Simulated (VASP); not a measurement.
# Si3Sn2 (P6/mmm) in VASP: single point with PBE

Aim: the single point of Si3Sn2 with PBE.

Everything below comes from runs of VASP 6.6.1. Logs are shortened: lines on timing, memory, paths and dates and some standing lists are left out, and cuts for length are marked.

## 1. The cell of the first run

Symmetry: P6/mmm, No. 191, hexagonal system. The conventional cell has a = 5.118 Å, b = 5.118 Å, c = 5.493 Å, α = 90.00°, β = 90.00°, γ = 120.00°. Within 3.4 Å of Si (site symmetry mmm) lie 4 Si at 2.56 Å and 4 Sn at 3.12 Å. Within 3.9 Å of Sn (site symmetry -6m2) lie 3 Sn at 2.96 Å and 6 Si at 3.12 Å.

The cell was generated, and may not be a known phase.

## 2. Single point, PBE

The input, INCAR:

```
ALGO = Normal
EDIFF = 1E-6
ENCUT = 500
GGA = PE
GGA_COMPAT = False
ISIF = 2
ISMEAR = 0
LASPH = True
LCHARG = False
LREAL = False
LWAVE = False
NBANDS = 28
NELM = 120
PREC = Accurate
SIGMA = 0.2
```

The input, KPOINTS:

```
k-points
0
Gamma
  4 4 3
```

The input, POSCAR:

```
Si3Sn2
1.0
    5.1184856593      0.0000000031      0.0000000000
   -2.5592428324      4.4327386083      0.0000000000
    0.0000000000      0.0000000000      5.4932490259
Si Sn
3 2
Direct
    0.5000000000      0.0000000000      0.5000000000
    0.0000000000      0.5000000000      0.5000000000
    0.5000000000      0.5000000000      0.5000000000
    0.3333333333      0.6666666667      0.0000000000
    0.6666666667      0.3333333333      0.0000000000
```

Potentials or basis: VASP PAW PBE potentials, release 64 (Si, Sn_d).

Launch:

```
> cat potpaw_PBE.64/Si/POTCAR potpaw_PBE.64/Sn_d/POTCAR > POTCAR
> mpirun -np 1 vasp_std > vasp.out
```

OUTCAR:

```text
EDIFF = 1E-6
   ENCUT = 500
   GGA = PE
   ISIF = 2
   ISMEAR = 0
   LASPH = True
   LREAL = False
   NELM = 120
   PREC = Accurate

 ion  position               nearest neighbor table
   1  0.500  0.000  0.500-   2 2.56   2 2.56   3 2.56   3 2.56   4 3.12   5 3.12   4 3.12   5 3.12

   2  0.000  0.500  0.500-   1 2.56   1 2.56   3 2.56   3 2.56   4 3.12   5 3.12   4 3.12   5 3.12

   3  0.500  0.500  0.500-   2 2.56   2 2.56   1 2.56   1 2.56   4 3.12   5 3.12   4 3.12   5 3.12

   4  0.333  0.667  0.000-   5 2.96   5 2.96   5 2.96   2 3.12   2 3.12   1 3.12   1 3.12   3 3.12
                             3 3.12
   5  0.667  0.333  0.000-   4 2.96   4 2.96   4 2.96   2 3.12   2 3.12   1 3.12   1 3.12   3 3.12
                             3 3.12

  LATTYP: Found a hexagonal cell.
 ALAT       =     5.1184856593
 C/A-ratio  =     1.0732176256

  Lattice vectors:

 A1 = (   5.1184856593,   0.0000000031,   0.0000000000)
 A2 = (  -2.5592428324,   4.4327386083,   0.0000000000)
 A3 = (   0.0000000000,   0.0000000000,   5.4932490259)

Analysis of symmetry for initial positions (statically):
=====================================================================
 Subroutine PRICEL returns:
 Original cell was already a primitive cell.

 Routine SETGRP: Setting up the symmetry group for a
 hexagonal supercell.

 Subroutine GETGRP returns: Found 24 space group operations
 (whereof 24 operations were pure point group operations)
 out of a pool of 24 trial point group operations.

The static configuration has the point symmetry D_6h.

Analysis of symmetry for dynamics (positions and initial velocities):
=====================================================================
 Subroutine PRICEL returns:
 Original cell was already a primitive cell.

 Routine SETGRP: Setting up the symmetry group for a
 hexagonal supercell.

 Subroutine GETGRP returns: Found 24 space group operations
 (whereof 24 operations were pure point group operations)
 out of a pool of 24 trial point group operations.

The dynamic configuration has the point symmetry D_6h.

 Subroutine INISYM returns: Found 24 space group operations
 (whereof 24 operations are pure point group operations),
 and found     1 'primitive' translations

----------------------------------------------------------------------------------------

                                     Primitive cell

  volume of cell :     124.6358

  direct lattice vectors                    reciprocal lattice vectors
     5.118485659  0.000000003  0.000000000     0.195370285  0.112797087  0.000000000
    -2.559242832  4.432738608  0.000000000    -0.000000000  0.225594173  0.000000000
     0.000000000  0.000000000  5.493249026     0.000000000  0.000000000  0.182041629

  length of vectors
     5.118485659  5.118485659  5.493249026     0.225594173  0.225594173  0.182041629

  position of ions in fractional coordinates (direct lattice)
     0.500000000  0.000000000  0.500000000
     0.000000000  0.500000000  0.500000000
     0.500000000  0.500000000  0.500000000
     0.333333333  0.666666667  0.000000000
     0.666666667  0.333333333  0.000000000

  ion indices of the primitive-cell ions
   primitive index   ion index
                 1           1
                 2           2
                 3           3
                 4           4
                 5           5

----------------------------------------------------------------------------------------

 KPOINTS: k-points

Automatic generation of k-mesh.
 Grid dimensions read from file:
 generate k-points for:    4    4    3

 Generating k-lattice:

  Cartesian coordinates                     Fractional coordinates (reciprocal lattice)
     0.048842571  0.028199272  0.000000000     0.250000000  0.000000000  0.000000000
    -0.000000000  0.056398543  0.000000000     0.000000000  0.250000000  0.000000000
     0.000000000  0.000000000  0.060680543     0.000000000  0.000000000  0.333333333

  Length of vectors
     0.056398543  0.056398543  0.060680543

  Shift w.r.t. Gamma in fractional coordinates (k-lattice)
     0.000000000  0.000000000  0.000000000

 Subroutine IBZKPT returns following result:
 ===========================================

 Found      8 irreducible k-points:

 Following reciprocal coordinates:
            Coordinates               Weight
  0.000000  0.000000  0.000000      1.000000
  0.250000 -0.000000  0.000000      6.000000
  0.500000 -0.000000  0.000000      3.000000
  0.250000  0.250000  0.000000      6.000000
  0.000000  0.000000  0.333333      2.000000
  0.250000 -0.000000  0.333333     12.000000
  0.500000 -0.000000  0.333333      6.000000
  0.250000  0.250000  0.333333     12.000000
   k-points           NKPTS =      8   k-points in BZ     NKDIM =      8   number of bands    NBANDS=     28
   number of dos      NEDOS =    301   number of ions     NIONS =      5
   total plane-waves  NPLWV =  64000
   dimension x,y,z NGX =    40 NGY =   40 NGZ =   40
   dimension x,y,z NGXF=    80 NGYF=   80 NGZF=   80
   ions per type =               3   2
   NGX,Y,Z   is equivalent  to a cutoff of  12.99, 12.99, 12.11 a.u.
   NGXF,Y,Z  is equivalent  to a cutoff of  25.98, 25.98, 24.21 a.u.
 SYSTEM =  unknown system
   PREC   = accura    normal or accurate (medium, high low for compatibility)
   ISTART =      0    job   : 0-new  1-cont  2-samecut
   ICHARG =      2    charge: 1-file 2-atom 10-const
   ISPIN  =      1    spin polarized calculation?
   LNONCOLLINEAR =      F non collinear calculations
   LSORBIT =      F    spin-orbit coupling
   LASPH  =      T    aspherical Exc in radial PAW
   ENCUT  =  500.0 eV  36.75 Ry    6.06 a.u.   9.33  9.33 10.02*2*pi/ulx,y,z
   NELM   =    120;   NELMIN=  2; NELMDL= -5     # of ELM steps
   EDIFF  = 0.1E-05   stopping-criterion for ELM
   LREAL  =      F    real-space projection
   EDIFFG = 0.1E-04   stopping-criterion for IOM
   NSW    =      0    number of steps for IOM
   IBRION =     -1    ionic relax: 0-MD 1-quasi-New 2-CG
   NFREE  =      0    steps in history (QN), initial steepest desc. (CG)
   ISIF   =      2    stress and relaxation
   ISYM   =      2    0-nonsym 1-usesym 2-fastsym
   POTIM  = 0.5000    time-step for ionic-motion
   TEBEG  =    0.0;   TEEND  =   0.0 temperature during run
   PSTRESS=    0.0 pullay stress
   NELECT =      40.0000    total number of electrons
   NUPDOWN=      -1.0000    fix difference up-down
   EMIN   =  10.00;   EMAX   =-10.00  energy-range for DOS
   EFERMI =   0.00;   METHOD = LEGACY
   ISMEAR =     0;   SIGMA  =   0.20  broadening in eV -4-tet -1-fermi 0-gaus
   EFERMI_NEDOS =   21; number of points for ismear=-14 and -15
   IALGO  =     38    algorithm
   IMIX   =      4    mixing-type and parameters
     AMIX     =   0.40;   BMIX     =  1.00
     AMIX_MAG =   1.60;   BMIX_MAG =  1.00
  volume/ion in A,a.u.               =      24.93       168.22
  Fermi-wavevector in a.u.,A,eV,Ry     =   1.120849  2.118098 17.093040  1.256303
  Thomas-Fermi vector in A             =   2.257499
   LORBIT       =      0    0 simple, 1 ext, 2 COOP (PROOUT), +10 PAW based schemes
   GGA     = PE    functional components
   LHFCALC =     F    Hartree Fock is set to
   AEXX    =    0.0000 exact exchange contribution
   IVDW    =     0    specifies the selected vdW correction
   LEPSILON=     F    determine dielectric tensor
   LRPA    =     F    only Hartree local field effects (RPA)
 non-spin polarized calculation
 Gauss-broadening in eV      SIGMA  =   0.20
  energy-cutoff  :      500.00
  volume of cell :      124.64
 maximum number of plane-waves:      3182
 NGX is ok and might be reduce to    40

 number of electron      39.9999993 magnetization

 Free energy of the ion-electron system (eV)
  ---------------------------------------------------
  ext. energy  EPLUGINS =         0.00000000
  ---------------------------------------------------
  free energy    TOTEN  =       -21.85422530 eV

  energy without entropy =      -21.82068688  energy(sigma->0) =      -21.83745609

 E-fermi :   5.8632     XC(G=0):  -9.3751

 val. band max:        5.6832494144   @ k =   0.5000  -0.0000   0.3333
 cond. band min:       5.8815803161   @ k =   0.0000   0.0000   0.0000
 fundamental gap:      0.1983309017
 Fermi energy:         5.8632047184

 k-point     1 :       0.0000    0.0000    0.0000
  band No.  band energies     occupation
      1     -15.5821      2.00000
      2     -15.5318      2.00000
      3     -15.5318      2.00000
      4     -15.5175      2.00000
      5     -15.5175      2.00000
      6     -15.4025      2.00000
[... 20 lines left out ...]
     27       9.2106      0.00000
     28      11.6181      0.00000

 k-point     2 :       0.2500   -0.0000    0.0000
  band No.  band energies     occupation
      1     -15.5918      2.00000
      2     -15.5770      2.00000
      3     -15.5596      2.00000
      4     -15.5224      2.00000
      5     -15.5059      2.00000
      6     -15.4152      2.00000
[... 20 lines left out ...]
     27      10.5738      0.00000
     28      11.5502      0.00000

 k-point     3 :       0.5000   -0.0000    0.0000
  band No.  band energies     occupation
      1     -15.6159      2.00000
      2     -15.6082      2.00000
      3     -15.5604      2.00000
      4     -15.5270      2.00000
      5     -15.4897      2.00000
      6     -15.4325      2.00000
[... 20 lines left out ...]
     27      12.2374      0.00000
     28      12.5138      0.00000

 k-point     4 :       0.2500    0.2500    0.0000
  band No.  band energies     occupation
      1     -15.6362      2.00000
      2     -15.5772      2.00000
      3     -15.5681      2.00000
      4     -15.5296      2.00000
      5     -15.4826      2.00000
      6     -15.4393      2.00000
[... 20 lines left out ...]
     27      11.5592      0.00000
     28      11.9885      0.00000

 k-point     5 :       0.0000    0.0000    0.3333
  band No.  band energies     occupation
      1     -15.5795      2.00000
      2     -15.5317      2.00000
      3     -15.5317      2.00000
      4     -15.5181      2.00000
      5     -15.5181      2.00000
      6     -15.4027      2.00000
[... 20 lines left out ...]
     27       9.8179      0.00000
     28       9.8179      0.00000

 k-point     6 :       0.2500   -0.0000    0.3333
  band No.  band energies     occupation
      1     -15.5907      2.00000
      2     -15.5769      2.00000
      3     -15.5585      2.00000
      4     -15.5231      2.00000
      5     -15.5066      2.00000
      6     -15.4154      2.00000
[... 20 lines left out ...]
     27      10.4141      0.00000
     28      10.9558      0.00000

 k-point     7 :       0.5000   -0.0000    0.3333
  band No.  band energies     occupation
      1     -15.6156      2.00000
      2     -15.6081      2.00000
      3     -15.5588      2.00000
      4     -15.5277      2.00000
      5     -15.4903      2.00000
      6     -15.4329      2.00000
[... 20 lines left out ...]
     27      10.4725      0.00000
     28      10.9734      0.00000

 k-point     8 :       0.2500    0.2500    0.3333
  band No.  band energies     occupation
      1     -15.6361      2.00000
      2     -15.5767      2.00000
      3     -15.5668      2.00000
      4     -15.5304      2.00000
      5     -15.4832      2.00000
      6     -15.4397      2.00000
[... 20 lines left out ...]
     27      10.5270      0.00000
     28      11.9306      0.00000

------------------------ aborting loop because EDIFF is reached ----------------------------------------

  FORCE on cell =-STRESS in cart. coord.  units (eV):
  Direction    XX          YY          ZZ          XY          YZ          ZX
  --------------------------------------------------------------------------------------
  -------------------------------------------------------------------------------------
  Total        0.1293170      0.1293170     -0.3782945     -0.0000000      0.0000000      0.0000000
  in kB        1.6623538      1.6623538     -4.8629265     -0.0000000      0.0000000      0.0000000
  external PRESSURE =      -0.5127397 kB  Pullay stress =       0.0000000 kB

 VOLUME and BASIS-vectors are now :
 -----------------------------------------------------------------------------
  energy-cutoff  :      500.00
  volume of cell :      124.64
      direct lattice vectors                 reciprocal lattice vectors
     5.118485659  0.000000003  0.000000000     0.195370285  0.112797087  0.000000000
    -2.559242832  4.432738608  0.000000000    -0.000000000  0.225594173  0.000000000
     0.000000000  0.000000000  5.493249026     0.000000000  0.000000000  0.182041629

 POSITION                                       TOTAL-FORCE (eV/Angst)
 -----------------------------------------------------------------------------------
      2.55924      0.00000      2.74662         0.000000      0.000000      0.000000
     -1.27962      2.21637      2.74662         0.000000      0.000000      0.000000
      1.27962      2.21637      2.74662         0.000000      0.000000      0.000000
     -0.00000      2.95516      0.00000         0.000000     -0.000000      0.000000
      2.55924      1.47758      0.00000        -0.000000      0.000000      0.000000
 -----------------------------------------------------------------------------------
    total drift:                                0.000000     -0.000000      0.000000

  FREE ENERGIE OF THE ION-ELECTRON SYSTEM (eV)
  ---------------------------------------------------
  free  energy   TOTEN  =       -21.8542253044 eV

  energy  without entropy=      -21.8206868772  energy(sigma->0) =      -21.83745609
```

Run time: 24 s. Hardware: 1 thread of Intel Xeon (Emerald Rapids), shared host; peak memory 0.24 GiB.

What came out:

```
Free energy            : -21.8542 eV
Pressure               : -0.1 GPa
Band gap on the k mesh : zero (bands 20 and 21 overlap by 2.79 eV)
```

Stress tensor (GPa, compression positive):
```
 0.17  0.00  0.00
 0.00  0.17  0.00
 0.00  0.00 -0.49
```

Caveat: the k points lie up to 0.38 Å⁻¹ apart, too coarse for converged energies and pressures of a metal; spin-orbit coupling is left out, which moves the levels of the heavy elements.

The gap in the log of VASP goes by the Fermi energy; the results here count the filled bands.